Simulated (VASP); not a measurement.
A run of VASP 6.6.1 is set up as follows.

The input INCAR:

```
SYSTEM = Al
ALGO = Normal
EDIFF = 1E-6
ENCUT = 500
GGA = PE
GGA_COMPAT = .False.
ISIF = 2
ISMEAR = -1
IVDW = 12
LASPH = .True.
LCHARG = .False.
LREAL = .False.
LWAVE = .False.
NBANDS = 18
NELM = 120
PREC = Accurate
SIGMA = 0.15
```

Contents of KPOINTS:

```
k-points
0
Gamma
  24 24 5
  0 0 0
```

POSCAR

```
Al
1.0
    1.9913628294     -1.9913628294      0.0000000000
    1.9913628294      0.0000000000     -1.9913628294
    8.2541264521      8.2541264521      8.2541264521
Al
6
Direct
    0.6666666667      0.6666666667      0.0804027968
    0.0000000000      0.0000000000      0.8845916031
    0.3333333333      0.3333333333      0.2412405581
    0.6666666667      0.6666666667      0.5629160806
    0.0000000000      0.0000000000      0.4020783193
    0.3333333333      0.3333333333      0.7237538418
```

Potentials or basis: VASP PAW PBE potentials, release 64 (Al).

The run is started by

```bash
$ cat potpaw_PBE.64/Al/POTCAR > POTCAR
$ mpirun -np 1 vasp_std > vasp.out
```

Q: What does it give for the pressure?

A: -1.5 GPa.

Q: What does it give for the band gap on the k mesh?

A: Zero (bands 9 and 10 overlap by 4.79 eV).

Q: Estimate the largest force.

A: 0.655 eV/Å.

Q: Predict the dispersion energy per atom.

A: -0.340 eV.

Stress tensor (GPa, compression positive):
```
-1.54 -0.34 -0.34
-0.34 -1.54 -0.34
-0.34 -0.34 -1.54
```

Timing: the PBE+D3(BJ) single point behind this (6 atoms in its input) took 6.4 min of wall time on one MPI rank of virtual AMD Turin. The host was shared, so the time is rough.
